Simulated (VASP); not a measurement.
A run of VASP 6.6.1:

INCAR

```
SYSTEM = NaCl
ALGO     = Normal         ! electronic algorithm
EDIFF    = 1E-6           ! SCF threshold, eV
ENCUT    = 500            ! plane-wave cutoff, eV
GGA      = PE             ! functional
GGA_COMPAT= .False.      
ISIF     = 2              ! what is computed and relaxed
ISMEAR   = 1              ! smearing method
LASPH    = .True.         ! aspherical terms in the spheres
LCHARG   = .False.        ! write CHGCAR
LREAL    = .False.        ! projectors in reciprocal space
LWAVE    = .False.        ! write WAVECAR
NBANDS   = 14             ! bands
NELM     = 120            ! most SCF steps
PREC     = Accurate       ! precision mode
SIGMA    = 0.005          ! smearing width, eV
```

File KPOINTS:

```
k-points
0
Gamma
  10 10 10
  0 0 0
```

The input POSCAR:

```
NaCl
1.0
    0.0000000000      2.8479480661      2.8479480661
    2.8479480661      0.0000000000      2.8479480661
    2.8479480661      2.8479480661      0.0000000000
Na Cl
1 1
Direct
    0.0000000000      0.0000000000      0.0000000000
    0.5000000000      0.5000000000      0.5000000000
```

Potentials or basis: VASP PAW PBE potentials, release 64 (Na_pv, Cl).

Launch:

```console
$ cat potpaw_PBE.64/Na_pv/POTCAR potpaw_PBE.64/Cl/POTCAR > POTCAR
$ mpirun -np 1 vasp_std > vasp.out
```

Hardware: 1 thread of Intel Xeon 8481C (shared host).

Q: How long does it take, and how much memory?

A: Wall time 27 s on 1 thread of Intel Xeon 8481C, on a shared host, peak memory 0.17 GiB. Counts: scf iterations 12, k points 47.
